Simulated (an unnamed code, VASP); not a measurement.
**One calculation of CdMo, two programs**

```xyz
2
Lattice="2.7415 0.0000 0.0000 0.0000 2.7415 0.0000 0.0000 0.0000 4.7070" Properties=species:S:1:pos:R:3 pbc="T T T"
Cd    1.3708    1.3708    2.3535
Mo    0.0000    0.0000    0.0000
```

Alike in both runs: functional PBE; k mesh 6 × 6 × 4; occupations gaussian, width 0.1 eV; no spin polarisation.

The unnamed code relaxed the structure, and its values are those at the end. VASP's run is a single point on that final structure, the one shown.

```csv
,VASP,unnamed code
version,VASP 6.6.1,unnamed code
potentials or method,"VASP PAW PBE potentials, release 64 (Cd, Mo_sv)","scalar-relativistic, plane waves, PAW"
plane-wave cutoff (eV),520,420
valence electrons in the cell,26,34
```

```csv
,VASP,unnamed code,unnamed code less VASP
gap on the k mesh at the Fermi level (eV),none,none,-
pressure (GPa),0.8,0.0,-0.76
```

A gap of «none» marks a metal or a gap that the smearing closes. With one functional, cell and mesh, what is left measures potentials, basis and numerics. VASP's potentials hold 26 valence electrons a cell and the unnamed code's 34, so a difference there can come from the potentials and not from the codes.

The k mesh is coarse, so the values compare programs but aren't converged.

Time and hardware:

- unnamed code: 16 s of wall time on 1 thread of an Arm Neoverse V1, started by `dft run input.yaml --threads 1 --pin off --max-ram 2560MiB --backend cpu --events-out ev --progress --plain --runs-dir out`.

Each time is that of a single run on a shared host, so it is rough. The unnamed code's time covers its whole relaxation, of 10 steps. The unnamed code was a development build. These times show the scale of the cost.
